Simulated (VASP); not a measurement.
Y, 1 atom in the cell. Symmetry: R-3m, No. 166, trigonal system. The conventional cell has a = 5.558 Å, b = 5.558 Å, c = 3.508 Å, α = 90.00°, β = 90.00°, γ = 120.00°. Within 4.5 Å of Y (site symmetry -3m) lie 14 Y at 3.42 to 3.97 Å. 

* Program: VASP 6.6.1
* Task: relaxation of cell and atoms
* Functional: PBEsol
* Potentials or basis: VASP PAW PBE potentials, release 64 (Y_sv)
* Cutoff: 500 eV
* k mesh: 6 × 6 × 6
* Occupations: gaussian, width 0.1 eV
* Spin: no spin polarisation
* Dipole correction: no
* Further INCAR settings: ALGO = Normal; EDIFF = 1e-07; IBRION = 2; EDIFFG = -0.04; NSW = 90; ISIF = 3

Potentials or basis: VASP PAW PBE potentials, release 64 (Y_sv).

The run is started by

```bash
$ cat potpaw_PBE.64/Y_sv/POTCAR > POTCAR
$ mpirun -np 1 vasp_std > vasp.out
```

Hardware: 1 thread of Intel Xeon 8481C (shared host).

Task: Estimate the wall time of this run.

Result: Wall time 49 s on 1 thread of Intel Xeon 8481C, on a shared host, peak memory 0.17 GiB. Counts: scf iterations 35, k points 32, ion steps 4.
